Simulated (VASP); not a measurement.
A run of VASP 6.6.1:

INCAR

```
  PREC = Accurate
  ENCUT = 520
  EDIFF = 1E-6
  ISMEAR = -1
  SIGMA = 0.05
  LREAL = F
  LASPH = T
  NELM = 80
  ALGO = Normal
  ISIF = 2
  LWAVE = F
  LCHARG = F
  NBANDS = 13
```

Contents of KPOINTS:

```
Automatic mesh
0
Gamma
  11 11 11
```

POSCAR

```
HfH2
1.0
   -1.7307056792      1.7307056792      2.1447997069
    1.7307056792     -1.7307056792      2.1447997069
    1.7307056792      1.7307056792     -2.1447997069
Hf H
1 2
Direct
   -0.0375000000     -0.0125000000     -0.0250000000
    0.2875000000      0.7625000000      0.5250000000
    0.7500000000      0.2500000000      0.5000000000
```

Potentials or basis: VASP PAW LDA potentials, release 64 (Hf_pv, H).

The run is started by

```bash
$ cat potpaw_LDA.64/Hf_pv/POTCAR potpaw_LDA.64/H/POTCAR > POTCAR
$ mpirun -np 1 vasp_std > vasp.out
```

Hardware: 1 thread of Intel(R) Xeon(R) 6975P-C (Granite Rapids) (shared host).

**Question.** Estimate the wall time of this run.

**Answer.** It took 25 s on 1 thread of Intel(R) Xeon(R) 6975P-C (Granite Rapids), on a shared host, peak memory 0.23 GiB. Counts: scf iterations 12, k points 366.
